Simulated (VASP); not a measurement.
# W (Im-3m) in VASP: further runs

The runs below take W through relaxation of cell and atoms, single point, with RPBE.

All numbers are computed with VASP 6.6.1; they aren't measurements. Logs are shortened: lines on timing, memory, paths and dates and some standing lists are left out, and cuts for length are marked.

### Step 1. The cell of the first run

It takes space group Im-3m (No. 229, cubic). The conventional cell has a = 3.196 Å, b = 3.196 Å, c = 3.196 Å, α = 90.00°, β = 90.00°, γ = 90.00°. Within 3.6 Å of W (site symmetry m-3m) lie 14 W at 2.77 to 3.20 Å.

### Step 2. Relaxation of cell and atoms, RPBE

Contents of INCAR:

```
PREC     = Accurate       # precision mode
ENCUT    = 500            # plane-wave cutoff, eV
EDIFF    = 1E-7           # SCF threshold, eV
ISMEAR   = -1             # smearing method
SIGMA    = 0.15           # smearing width, eV
LREAL    = F              # projectors in reciprocal space
LASPH    = T              # aspherical terms in the spheres
NELM     = 120            # most SCF steps
ALGO     = Normal         # electronic algorithm
ISIF     = 3              # what is computed and relaxed
LWAVE    = F              # write WAVECAR
LCHARG   = F              # write CHGCAR
GGA      = RP             # functional
IBRION   = 2              # ionic algorithm
NSW      = 80             # ionic steps
EDIFFG   = -0.001         # ionic threshold
GGA_COMPAT= F            
NELMIN   = 4
```

Contents of KPOINTS:

```
regular mesh
0
Gamma
  16 16 16
```

Contents of POSCAR:

```
W
1.0
   -1.5981232391      1.5981232391      1.5981232391
    1.5981232391     -1.5981232391      1.5981232391
    1.5981232391      1.5981232391     -1.5981232391
W
1
Direct
    0.0000000000      0.0000000000      0.0000000000
```

Potentials or basis: VASP PAW PBE potentials, release 64 (W_sv).

Started as:

```bash
cat potpaw_PBE.64/W_sv/POTCAR > POTCAR
mpirun -np 1 vasp_std > vasp.out
```

OUTCAR:

```text
PREC = Accurate
   ENCUT = 500
   EDIFF = 1E-7
   ISMEAR = -1
   LREAL = F
   LASPH = T
   NELM = 120
   ISIF = 3
   GGA = RP
   IBRION = 2
   NSW = 80
   EDIFFG = -0.001
   NELMIN = 4

 ion  position               nearest neighbor table
   1  0.000  0.000  0.000-

  LATTYP: Found a body centered cubic cell.
 ALAT       =     3.1962464782

  Lattice vectors:

 A1 = (  -1.5981232391,   1.5981232391,   1.5981232391)
 A2 = (   1.5981232391,  -1.5981232391,   1.5981232391)
 A3 = (   1.5981232391,   1.5981232391,  -1.5981232391)

Analysis of symmetry for initial positions (statically):
=====================================================================
 Subroutine PRICEL returns:
 Original cell was already a primitive cell.

 Routine SETGRP: Setting up the symmetry group for a
 body centered cubic supercell.

 Subroutine GETGRP returns: Found 48 space group operations
 (whereof 48 operations were pure point group operations)
 out of a pool of 48 trial point group operations.

The static configuration has the point symmetry O_h .

Analysis of symmetry for dynamics (positions and initial velocities):
=====================================================================
 Subroutine PRICEL returns:
 Original cell was already a primitive cell.

 Routine SETGRP: Setting up the symmetry group for a
 body centered cubic supercell.

 Subroutine GETGRP returns: Found 48 space group operations
 (whereof 48 operations were pure point group operations)
 out of a pool of 48 trial point group operations.

The dynamic configuration has the point symmetry O_h .

 Subroutine INISYM returns: Found 48 space group operations
 (whereof 48 operations are pure point group operations),
 and found     1 'primitive' translations

----------------------------------------------------------------------------------------

                                     Primitive cell

  volume of cell :      16.3264

  direct lattice vectors                    reciprocal lattice vectors
    -1.598123239  1.598123239  1.598123239     0.000000000  0.312866985  0.312866985
     1.598123239 -1.598123239  1.598123239     0.312866985  0.000000000  0.312866985
     1.598123239  1.598123239 -1.598123239     0.312866985  0.312866985  0.000000000

  length of vectors
     2.768030647  2.768030647  2.768030647     0.442460734  0.442460734  0.442460734

  position of ions in fractional coordinates (direct lattice)
     0.000000000  0.000000000  0.000000000

  ion indices of the primitive-cell ions
   primitive index   ion index
                 1           1

----------------------------------------------------------------------------------------

 KPOINTS: regular mesh

Automatic generation of k-mesh.
 Grid dimensions read from file:
 generate k-points for:   16   16   16

 Generating k-lattice:

  Cartesian coordinates                     Fractional coordinates (reciprocal lattice)
     0.000000000  0.019554187  0.019554187     0.062500000  0.000000000  0.000000000
     0.019554187  0.000000000  0.019554187     0.000000000  0.062500000  0.000000000
     0.019554187  0.019554187  0.000000000     0.000000000  0.000000000  0.062500000

  Length of vectors
     0.027653796  0.027653796  0.027653796

  Shift w.r.t. Gamma in fractional coordinates (k-lattice)
     0.000000000  0.000000000  0.000000000

 Subroutine IBZKPT returns following result:
 ===========================================

 Found    145 irreducible k-points:

 Following reciprocal coordinates:
            Coordinates               Weight
  0.000000  0.000000  0.000000      1.000000
  0.062500  0.000000  0.000000     12.000000
  0.125000  0.000000  0.000000     12.000000
  0.187500  0.000000  0.000000     12.000000
  0.250000  0.000000  0.000000     12.000000
  0.312500  0.000000  0.000000     12.000000
[... 16 lines left out ...]
  0.187500  0.187500  0.000000     24.000000
  0.250000  0.187500 -0.000000     48.000000
 [... further k-points ...]
   k-points           NKPTS =    145   k-points in BZ     NKDIM =    145   number of bands    NBANDS=     11
   number of dos      NEDOS =    301   number of ions     NIONS =      1
   total plane-waves  NPLWV =   8000
   dimension x,y,z NGX =    20 NGY =   20 NGZ =   20
   dimension x,y,z NGXF=    40 NGYF=   40 NGZF=   40
   ions per type =               1
   NGX,Y,Z   is equivalent  to a cutoff of  12.01, 12.01, 12.01 a.u.
   NGXF,Y,Z  is equivalent  to a cutoff of  24.02, 24.02, 24.02 a.u.
 SYSTEM =  unknown system
   PREC   = accura    normal or accurate (medium, high low for compatibility)
   ISTART =      0    job   : 0-new  1-cont  2-samecut
   ICHARG =      2    charge: 1-file 2-atom 10-const
   ISPIN  =      1    spin polarized calculation?
   LNONCOLLINEAR =      F non collinear calculations
   LSORBIT =      F    spin-orbit coupling
   LASPH  =      T    aspherical Exc in radial PAW
   ENCUT  =  500.0 eV  36.75 Ry    6.06 a.u.   5.05  5.05  5.05*2*pi/ulx,y,z
   NELM   =    120;   NELMIN=  4; NELMDL= -5     # of ELM steps
   EDIFF  = 0.1E-06   stopping-criterion for ELM
   LREAL  =      F    real-space projection
   EDIFFG = -.1E-02   stopping-criterion for IOM
   NSW    =     80    number of steps for IOM
   IBRION =      2    ionic relax: 0-MD 1-quasi-New 2-CG
   NFREE  =      1    steps in history (QN), initial steepest desc. (CG)
   ISIF   =      3    stress and relaxation
   ISYM   =      2    0-nonsym 1-usesym 2-fastsym
   POTIM  = 0.5000    time-step for ionic-motion
   TEBEG  =    0.0;   TEEND  =   0.0 temperature during run
   PSTRESS=    0.0 pullay stress
   NELECT =      14.0000    total number of electrons
   NUPDOWN=      -1.0000    fix difference up-down
   EMIN   =  10.00;   EMAX   =-10.00  energy-range for DOS
   EFERMI =   0.00;   METHOD = LEGACY
   ISMEAR =    -1;   SIGMA  =   0.15  broadening in eV -4-tet -1-fermi 0-gaus
   EFERMI_NEDOS =   21; number of points for ismear=-14 and -15
   IALGO  =     38    algorithm
   IMIX   =      4    mixing-type and parameters
     AMIX     =   0.40;   BMIX     =  1.00
     AMIX_MAG =   1.60;   BMIX_MAG =  1.00
  volume/ion in A,a.u.               =      16.33       110.18
  Fermi-wavevector in a.u.,A,eV,Ry     =   1.555323  2.939134 32.912894  2.419029
  Thomas-Fermi vector in A             =   2.659281
   LORBIT       =      0    0 simple, 1 ext, 2 COOP (PROOUT), +10 PAW based schemes
   GGA     = RP    functional components
   LHFCALC =     F    Hartree Fock is set to
   AEXX    =    0.0000 exact exchange contribution
   IVDW    =     0    specifies the selected vdW correction
   LEPSILON=     F    determine dielectric tensor
   LRPA    =     F    only Hartree local field effects (RPA)
 conjugate gradient relaxation of ions
 non-spin polarized calculation
  energy-cutoff  :      500.00
  volume of cell :       16.33
 maximum number of plane-waves:       428
   NGX =  9   NGY =  9   NGZ =  9

--------------------------------------- Ionic step        1  -------------------------------------------

 number of electron      13.9999998 magnetization

 Free energy of the ion-electron system (eV)
  ---------------------------------------------------
  ext. energy  EPLUGINS =         0.00000000
  ---------------------------------------------------
  free energy    TOTEN  =       -12.42291799 eV

  energy without entropy =      -12.38954900  energy(sigma->0) =      -12.40623349

------------------------ aborting loop because EDIFF is reached ----------------------------------------

  FORCE on cell =-STRESS in cart. coord.  units (eV):
  Direction    XX          YY          ZZ          XY          YZ          ZX
  --------------------------------------------------------------------------------------
  -------------------------------------------------------------------------------------
  Total        0.0565839      0.0565839      0.0565839      0.0000000      0.0000000     -0.0000000
  in kB        5.5528037      5.5528037      5.5528037      0.0000000      0.0000000     -0.0000000
  external PRESSURE =       5.5528037 kB  Pullay stress =       0.0000000 kB
[... 90 lines left out ...]
  energy  without entropy=      -12.3895525825  energy(sigma->0) =      -12.40626080

--------------------------------------- Ionic step        4  -------------------------------------------

 number of electron      13.9999998 magnetization

 Free energy of the ion-electron system (eV)
  ---------------------------------------------------
  ext. energy  EPLUGINS =         0.00000000
  ---------------------------------------------------
  free energy    TOTEN  =       -12.42296902 eV

  energy without entropy =      -12.38955154  energy(sigma->0) =      -12.40626028

 E-fermi :  11.0563     XC(G=0): -13.4097

 val. band max:       11.0543682591   @ k =  -0.3125   0.3125   0.2500
 cond. band min:      11.0648850163   @ k =   0.4375   0.0625   0.0625
 fundamental gap:      0.0105167572
 Fermi energy:        11.0562976442

 k-point     1 :       0.0000    0.0000    0.0000
  band No.  band energies     occupation
      1     -63.1713      2.00000
      2     -26.7747      2.00000
      3     -26.7747      2.00000
      4     -26.7747      2.00000
      5       1.6161      2.00000
      6       9.9099      1.99904
      7       9.9099      1.99904
      8       9.9099      1.99904
      9      13.2892      0.00000
     10      13.2892      0.00000
     11      25.4924      0.00000
[... 309 lines left out ...]
 k-point    24 :       0.2500    0.1875   -0.0000
  band No.  band energies     occupation
      1     -63.0685      2.00000
      2     -27.6843      2.00000
      3     -27.1533      2.00000
      4     -26.8743      2.00000
      5       5.8439      2.00000
      6       8.0703      2.00000
      7       8.8127      2.00000
      8      12.6167      0.00006
      9      14.0825      0.00000
     10      16.1618      0.00000
     11      23.1861      0.00000

 [... further k-points ...]

------------------------ aborting loop because EDIFF is reached ----------------------------------------

  FORCE on cell =-STRESS in cart. coord.  units (eV):
  Direction    XX          YY          ZZ          XY          YZ          ZX
  --------------------------------------------------------------------------------------
  -------------------------------------------------------------------------------------
  Total       -0.0001501     -0.0001501     -0.0001501      0.0000000      0.0000000     -0.0000000
  in kB       -0.0146976     -0.0146976     -0.0146976      0.0000000      0.0000000     -0.0000000
  external PRESSURE =      -0.0146976 kB  Pullay stress =       0.0000000 kB
[... 16 lines left out ...]
  FREE ENERGIE OF THE ION-ELECTRON SYSTEM (eV)
  ---------------------------------------------------
  free  energy   TOTEN  =       -12.4229690244 eV

  energy  without entropy=      -12.3895515446  energy(sigma->0) =      -12.40626028

 reached required accuracy - stopping structural energy minimisation
```

It took 40 s on 1 thread of Intel Xeon 8481C, shared host; peak memory 0.15 GiB.

Results:

```
Free energy                           : -12.4230 eV
Relaxed volume                        : 16.36 Å³/atom
Relaxed cell                          : a = 2.770 Å, b = 2.770 Å, c = 2.770 Å, α = 109.47°, β = 109.47°, γ = 109.47°
Space group after relaxing (to 0.1 Å) : Im-3m (No. 229)
Energy gained by relaxing             : 0.1 meV/atom
Ionic steps                           : 4
Pressure after relaxing               : 0.0 GPa
Band gap on the k mesh                : zero (bands 7 and 8 overlap by 6.11 eV)
```

Final structure:
```cif
data_structure
_symmetry_space_group_name_H-M 'P 1'
_symmetry_Int_Tables_number 1
_cell_length_a 2.7698
_cell_length_b 2.7698
_cell_length_c 2.7698
_cell_angle_alpha 109.471
_cell_angle_beta 109.471
_cell_angle_gamma 109.471
_cell_volume 16.36
loop_
_atom_site_label
_atom_site_type_symbol
_atom_site_fract_x
_atom_site_fract_y
_atom_site_fract_z
_atom_site_occupancy
W1 W 0.00000 0.00000 0.00000 1
```

Caveat: the PAW data sets were made with another functional, which shifts forces and pressure a little; spin-orbit coupling is left out, which moves the levels of the heavy elements.

### Step 3. Single point, RPBE

Contents of INCAR:

```
PREC = Accurate ; ENCUT = 500
EDIFF = 1E-6 ; ISMEAR = -1
SIGMA = 0.15 ; LREAL = F
LASPH = T ; NELM = 120
ALGO = Normal ; ISIF = 2
LWAVE = F ; LCHARG = F
GGA = RP ; NBANDS = 13
GGA_COMPAT = F
```

KPOINTS is that of step 2.

Contents of POSCAR:

```
W
1.0
   -1.5983545928      1.5983545928      1.5983545928
    1.5983545928     -1.5983545928      1.5983545928
    1.5983545928      1.5983545928     -1.5983545928
W
1
Direct
    0.0000000000      0.0000000000      0.0000000000
```

Potentials or basis: VASP PAW PBE potentials, release 64 (W_sv).

Started as:

```bash
cat potpaw_PBE.64/W_sv/POTCAR > POTCAR
mpirun -np 1 vasp_std > vasp.out
```

Run time: 17 s. Hardware: 1 thread of Intel Xeon 8481C, shared host; peak memory 0.15 GiB.

Results (log left out):

| Item | Value |
| --- | --- |
| Free energy | -12.4230 eV |
| Pressure | 0.4 GPa |
| Band gap on the k mesh | zero (bands 7 and 8 overlap by 6.13 eV) |

Levels at points of the mesh, in eV from the Fermi level:
```csv
k point,band 5,band 6,band 7,band 8,band 9,band 10
"(0.00, 0.00, 0.00)",-9.45,-1.15,-1.15,-1.15,2.24,2.24
"(0.50, 0.00, 0.00)",-6.06,-3.40,0.57,2.11,3.06,5.91
"(0.50, 0.50, 0.50)",-5.57,-5.57,4.98,4.98,4.98,8.01
```

Caveat: the PAW data sets were made with another functional, which shifts forces and pressure a little; spin-orbit coupling is left out, which moves the levels of the heavy elements.
